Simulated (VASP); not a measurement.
# AlFe3B (Pm-3m) in VASP: single point with PBEsol

Aim: the single point of AlFe3B with PBEsol.

Program: VASP 6.6.1. These are calculated values, not measurements. Logs are shortened: lines on timing, memory, paths and dates and some standing lists are left out, and cuts for length are marked.

### Step 1. The cell of the first run

It takes space group Pm-3m (No. 221, cubic). Conventional cell: a = 3.822 Å, b = 3.822 Å, c = 3.822 Å, α = 90.00°, β = 90.00°, γ = 90.00°. Within 2.5 Å of Fe (site symmetry 4/mmm) lie 2 B at 1.91 Å. Within 3.6 Å of Al (site symmetry m-3m) lie 12 Fe at 2.70 Å and 8 B at 3.31 Å. Within 2.5 Å of B (site symmetry m-3m) lie 6 Fe at 1.91 Å.

### Step 2. Single point, PBEsol, collinear spin, ferrimagnetic start

INCAR

```
  PREC = Accurate
  ENCUT = 640
  EDIFF = 1E-6
  ISMEAR = -1
  SIGMA = 0.05
  LREAL = F
  LASPH = T
  NELM = 300
  ALGO = All
  ISIF = 2
  LWAVE = F
  LCHARG = F
  ISPIN = 2
  MAGMOM = 3 -3 3 0 0
  LORBIT = 11
  LMAXMIX = 4
  GGA = PS
  NBANDS = 27
  GGA_COMPAT = F
  ISEARCH = 1
  KPAR = 4
```

KPOINTS

```
Automatic mesh
0
Gamma
  7 7 7
```

POSCAR

```
AlFe3B
1.0
    3.8223220000      0.0000000000      0.0000000000
    0.0000000000      3.8223220000      0.0000000000
    0.0000000000      0.0000000000      3.8223220000
Fe Al B
3 1 1
Direct
    0.0000000000      0.0000000000      0.5000000000
    0.0000000000      0.5000000000      0.0000000000
    0.5000000000      0.0000000000      0.0000000000
    0.5000000000      0.5000000000      0.5000000000
    0.0000000000      0.0000000000      0.0000000000
```

Potentials or basis: VASP PAW PBE potentials, release 64 (Fe, Al, B).

Started as:

```
$ cat potpaw_PBE.64/Fe/POTCAR potpaw_PBE.64/Al/POTCAR potpaw_PBE.64/B/POTCAR > POTCAR
$ mpirun -np 4 vasp_std > vasp.out
```

OUTCAR:

```text
PREC = Accurate
   ENCUT = 640
   EDIFF = 1E-6
   ISMEAR = -1
   LREAL = F
   LASPH = T
   NELM = 300
   ISIF = 2
   ISPIN = 2
   LORBIT = 11
   GGA = PS

 ion  position               nearest neighbor table
   1  0.000  0.000  0.500-   5 1.91   5 1.91   4 2.70   2 2.70   2 2.70   3 2.70   3 2.70   2 2.70
                             4 2.70   2 2.70   3 2.70   4 2.70   3 2.70   4 2.70
   2  0.000  0.500  0.000-   5 1.91   5 1.91   4 2.70   1 2.70   1 2.70   4 2.70   1 2.70   3 2.70
                             3 2.70   1 2.70   3 2.70   4 2.70   4 2.70   3 2.70
   3  0.500  0.000  0.000-   5 1.91   5 1.91   4 2.70   1 2.70   1 2.70   4 2.70   2 2.70   4 2.70
                             4 2.70   1 2.70   2 2.70   2 2.70   1 2.70   2 2.70
   4  0.500  0.500  0.500-   1 2.70   2 2.70   3 2.70   2 2.70   3 2.70   1 2.70   3 2.70   3 2.70
                             1 2.70   2 2.70   2 2.70   1 2.70
   5  0.000  0.000  0.000-   1 1.91   2 1.91   3 1.91   1 1.91   2 1.91   3 1.91

  LATTYP: Found a simple cubic cell.
 ALAT       =     3.8223220000

  Lattice vectors:

 A1 = (   3.8223220000,   0.0000000000,   0.0000000000)
 A2 = (   0.0000000000,   3.8223220000,   0.0000000000)
 A3 = (   0.0000000000,   0.0000000000,   3.8223220000)

Analysis of symmetry for initial positions (statically):
=====================================================================
 Subroutine PRICEL returns:
 Original cell was already a primitive cell.

 Routine SETGRP: Setting up the symmetry group for a
 simple cubic supercell.

 Subroutine GETGRP returns: Found 48 space group operations
 (whereof 48 operations were pure point group operations)
 out of a pool of 48 trial point group operations.

The static configuration has the point symmetry O_h .

Analysis of symmetry for dynamics (positions and initial velocities):
=====================================================================
 Subroutine PRICEL returns:
 Original cell was already a primitive cell.

 Routine SETGRP: Setting up the symmetry group for a
 simple cubic supercell.

 Subroutine GETGRP returns: Found 48 space group operations
 (whereof 48 operations were pure point group operations)
 out of a pool of 48 trial point group operations.

The dynamic configuration has the point symmetry O_h .

Analysis of structural, dynamic, and magnetic symmetry:
=====================================================================
 Subroutine PRICEL returns:
 Original cell was already a primitive cell.

 Routine SETGRP: Setting up the symmetry group for a
 simple cubic supercell.

 Subroutine GETGRP returns: Found 16 space group operations
 (whereof 16 operations were pure point group operations)
 out of a pool of 48 trial point group operations.

The overall configuration has the point symmetry D_4h.

 Subroutine INISYM returns: Found 16 space group operations
 (whereof 16 operations are pure point group operations),
 and found     1 'primitive' translations

----------------------------------------------------------------------------------------

                                     Primitive cell

  volume of cell :      55.8447

  direct lattice vectors                    reciprocal lattice vectors
     3.822322000  0.000000000  0.000000000     0.261621077  0.000000000  0.000000000
     0.000000000  3.822322000  0.000000000     0.000000000  0.261621077  0.000000000
     0.000000000  0.000000000  3.822322000     0.000000000  0.000000000  0.261621077

  length of vectors
     3.822322000  3.822322000  3.822322000     0.261621077  0.261621077  0.261621077

  position of ions in fractional coordinates (direct lattice)
     0.000000000  0.000000000  0.500000000
     0.000000000  0.500000000  0.000000000
     0.500000000  0.000000000  0.000000000
     0.500000000  0.500000000  0.500000000
     0.000000000  0.000000000  0.000000000

  ion indices of the primitive-cell ions
   primitive index   ion index
                 1           1
                 2           2
                 3           3
                 4           4
                 5           5

----------------------------------------------------------------------------------------

 KPOINTS: Automatic mesh

Automatic generation of k-mesh.
 Grid dimensions read from file:
 generate k-points for:    7    7    7

 Generating k-lattice:

  Cartesian coordinates                     Fractional coordinates (reciprocal lattice)
     0.037374440  0.000000000  0.000000000     0.142857143  0.000000000  0.000000000
     0.000000000  0.037374440  0.000000000     0.000000000  0.142857143  0.000000000
     0.000000000  0.000000000  0.037374440     0.000000000  0.000000000  0.142857143

  Length of vectors
     0.037374440  0.037374440  0.037374440

  Shift w.r.t. Gamma in fractional coordinates (k-lattice)
     0.000000000  0.000000000  0.000000000

 Subroutine IBZKPT returns following result:
 ===========================================

 Found     40 irreducible k-points:

 Following reciprocal coordinates:
            Coordinates               Weight
  0.000000  0.000000  0.000000      1.000000
  0.142857  0.000000  0.000000      4.000000
  0.000000  0.142857  0.000000      2.000000
  0.285714  0.000000  0.000000      4.000000
  0.000000  0.285714  0.000000      2.000000
  0.428571  0.000000  0.000000      4.000000
[... 16 lines left out ...]
  0.142857  0.142857  0.142857      8.000000
  0.285714  0.142857  0.142857     16.000000
 [... further k-points ...]
   k-points           NKPTS =     40   k-points in BZ     NKDIM =     40   number of bands    NBANDS=     27
   number of dos      NEDOS =    301   number of ions     NIONS =      5
   total plane-waves  NPLWV =  32768
   dimension x,y,z NGX =    32 NGY =   32 NGZ =   32
   dimension x,y,z NGXF=    64 NGYF=   64 NGZF=   64
   ions per type =               3   1   1
   NGX,Y,Z   is equivalent  to a cutoff of  13.92, 13.92, 13.92 a.u.
   NGXF,Y,Z  is equivalent  to a cutoff of  27.84, 27.84, 27.84 a.u.
 SYSTEM =  unknown system
   PREC   = accura    normal or accurate (medium, high low for compatibility)
   ISTART =      0    job   : 0-new  1-cont  2-samecut
   ICHARG =      2    charge: 1-file 2-atom 10-const
   ISPIN  =      2    spin polarized calculation?
   LNONCOLLINEAR =      F non collinear calculations
   LSORBIT =      F    spin-orbit coupling
   LASPH  =      T    aspherical Exc in radial PAW
   ENCUT  =  640.0 eV  47.04 Ry    6.86 a.u.   7.88  7.88  7.88*2*pi/ulx,y,z
   NELM   =    300;   NELMIN=  2; NELMDL= -5     # of ELM steps
   EDIFF  = 0.1E-05   stopping-criterion for ELM
   LREAL  =      F    real-space projection
   EDIFFG = 0.1E-04   stopping-criterion for IOM
   NSW    =      0    number of steps for IOM
   IBRION =     -1    ionic relax: 0-MD 1-quasi-New 2-CG
   NFREE  =      0    steps in history (QN), initial steepest desc. (CG)
   ISIF   =      2    stress and relaxation
   ISYM   =      2    0-nonsym 1-usesym 2-fastsym
   POTIM  = 0.5000    time-step for ionic-motion
   TEBEG  =    0.0;   TEEND  =   0.0 temperature during run
   PSTRESS=    0.0 pullay stress
   NELECT =      30.0000    total number of electrons
   NUPDOWN=      -1.0000    fix difference up-down
   EMIN   =  10.00;   EMAX   =-10.00  energy-range for DOS
   EFERMI =   0.00;   METHOD = LEGACY
   ISMEAR =    -1;   SIGMA  =   0.05  broadening in eV -4-tet -1-fermi 0-gaus
   EFERMI_NEDOS =   21; number of points for ismear=-14 and -15
   IALGO  =     58    algorithm
   IMIX   =      4    mixing-type and parameters
     AMIX     =   0.40;   BMIX     =  1.00
     AMIX_MAG =   1.60;   BMIX_MAG =  1.00
  volume/ion in A,a.u.               =      11.17        75.37
  Fermi-wavevector in a.u.,A,eV,Ry     =   1.330826  2.514897 24.097253  1.771098
  Thomas-Fermi vector in A             =   2.459884
   LORBIT       =     11    0 simple, 1 ext, 2 COOP (PROOUT), +10 PAW based schemes
   GGA     = PS    functional components
   LHFCALC =     F    Hartree Fock is set to
   AEXX    =    0.0000 exact exchange contribution
   IVDW    =     0    specifies the selected vdW correction
   LEPSILON=     F    determine dielectric tensor
   LRPA    =     F    only Hartree local field effects (RPA)
 spin polarized calculation
  energy-cutoff  :      640.00
  volume of cell :       55.84
 maximum number of plane-waves:      2103
 NGX is ok and might be reduce to    32

 number of electron      29.9999984 magnetization       4.1091776

 Free energy of the ion-electron system (eV)
  ---------------------------------------------------
  ext. energy  EPLUGINS =         0.00000000
  ---------------------------------------------------
  free energy    TOTEN  =       -38.70341770 eV

  energy without entropy =      -38.67420389  energy(sigma->0) =      -38.68881079

 E-fermi :   6.4643     XC(G=0): -12.3709

 val. band max:        6.4436342496   @ k =   0.2857   0.0000   0.2857
 cond. band min:       6.4750710231   @ k =   0.0000   0.4286   0.1429
 fundamental gap:      0.0314367735
 Fermi energy:         6.4643290668

 spin component 1

 k-point     1 :       0.0000    0.0000    0.0000
  band No.  band energies     occupation
      1      -4.3118      1.00000
      2      -0.2205      1.00000
      3       2.9445      1.00000
      4       2.9447      1.00000
      5       2.9447      1.00000
      6       3.1318      1.00000
[... 19 lines left out ...]
     26      18.4295      0.00000
     27      18.4297      0.00000

 k-point     2 :       0.1429    0.0000    0.0000
  band No.  band energies     occupation
      1      -4.1204      1.00000
      2      -0.1488      1.00000
      3       2.8497      1.00000
      4       2.9481      1.00000
      5       2.9483      1.00000
      6       2.9957      1.00000
[... 652 lines left out ...]
 k-point    24 :       0.2857    0.1429    0.1429
  band No.  band energies     occupation
      1      -3.2180      1.00000
      2       0.1004      1.00000
      3       1.9037      1.00000
      4       2.5896      1.00000
      5       2.6103      1.00000
      6       3.1365      1.00000
[... 19 lines left out ...]
     26      14.9486      0.00000
     27      15.5822      0.00000

 [... further k-points ...]

 spin component 2

 k-point     1 :       0.0000    0.0000    0.0000
  band No.  band energies     occupation
      1      -4.3018      1.00000
      2       0.0230      1.00000
      3       4.0269      1.00000
      4       4.0276      1.00000
      5       4.0963      1.00000
      6       4.0968      1.00000
[... 19 lines left out ...]
     26      18.7145      0.00000
     27      18.7145      0.00000

 k-point     2 :       0.1429    0.0000    0.0000
  band No.  band energies     occupation
      1      -4.1098      1.00000
      2       0.0706      1.00000
      3       3.3349      1.00000
      4       4.0129      1.00000
      5       4.0134      1.00000
      6       4.1515      1.00000
[... 652 lines left out ...]
 k-point    24 :       0.2857    0.1429    0.1429
  band No.  band energies     occupation
      1      -3.2020      1.00000
      2       0.2038      1.00000
      3       2.2115      1.00000
      4       3.0697      1.00000
      5       3.4229      1.00000
      6       3.9346      1.00000
[... 19 lines left out ...]
     26      15.1570      0.00000
     27      15.8457      0.00000

 [... further k-points ...]

------------------------ aborting loop because EDIFF is reached ----------------------------------------

  FORCE on cell =-STRESS in cart. coord.  units (eV):
  Direction    XX          YY          ZZ          XY          YZ          ZX
  --------------------------------------------------------------------------------------
  -------------------------------------------------------------------------------------
  Total       -2.4835584     -2.4833229     -2.4835584      0.0000000      0.0000000     -0.0000000
  in kB      -71.2529979    -71.2462421    -71.2529979      0.0000000      0.0000000     -0.0000000
  external PRESSURE =     -71.2507460 kB  Pullay stress =       0.0000000 kB

 VOLUME and BASIS-vectors are now :
 -----------------------------------------------------------------------------
  energy-cutoff  :      640.00
  volume of cell :       55.84
      direct lattice vectors                 reciprocal lattice vectors
     3.822322000  0.000000000  0.000000000     0.261621077  0.000000000  0.000000000
     0.000000000  3.822322000  0.000000000     0.000000000  0.261621077  0.000000000
     0.000000000  0.000000000  3.822322000     0.000000000  0.000000000  0.261621077

 POSITION                                       TOTAL-FORCE (eV/Angst)
 -----------------------------------------------------------------------------------
      0.00000      0.00000      1.91116         0.000000      0.000000      0.000000
      0.00000      1.91116      0.00000         0.000000      0.000000      0.000000
      1.91116      0.00000      0.00000         0.000000      0.000000      0.000000
      1.91116      1.91116      1.91116         0.000000      0.000000      0.000000
      0.00000      0.00000      0.00000         0.000000      0.000000      0.000000
 -----------------------------------------------------------------------------------
    total drift:                                0.000000      0.000000     -0.000000

  FREE ENERGIE OF THE ION-ELECTRON SYSTEM (eV)
  ---------------------------------------------------
  free  energy   TOTEN  =       -38.7034176971 eV

  energy  without entropy=      -38.6742039772  energy(sigma->0) =      -38.68881084

 total charge

# of ion       s       p       d       tot
------------------------------------------
    1        0.449   0.606   6.409   7.464
    2        0.449   0.606   6.409   7.464
    3        0.449   0.606   6.409   7.464
    4        0.385   0.349   0.000   0.734
    5        0.806   1.308   0.000   2.114
--------------------------------------------------
tot          2.538   3.476  19.227  25.241

 magnetization (x)

# of ion       s       p       d       tot
------------------------------------------
    1       -0.005  -0.022   1.495   1.467
    2       -0.005  -0.022   1.495   1.467
    3       -0.005  -0.022   1.495   1.467
    4       -0.018  -0.045   0.000  -0.062
    5       -0.019  -0.108   0.000  -0.127
--------------------------------------------------
tot         -0.053  -0.219   4.484   4.212
```

It took 3.4 min on 4 MPI ranks of Intel Xeon Platinum 8259CL at 2.50GHz (Skylake/Cascade Lake), shared host; peak memory 0.42 GiB.

Results:

```
Free energy                                           : -38.7034 eV
Pressure                                              : -7.1 GPa
Net moment                                            : 4.11 μB per cell
Site moments                                          : Fe +1.47; Al -0.06; B -0.13 μB
Valence electrons inside the program's atomic spheres : Fe 7.46; Al 0.73; B 2.11
```

Caveat: the cell stands under tension; the PAW data sets were made with another functional, which shifts forces and pressure a little.
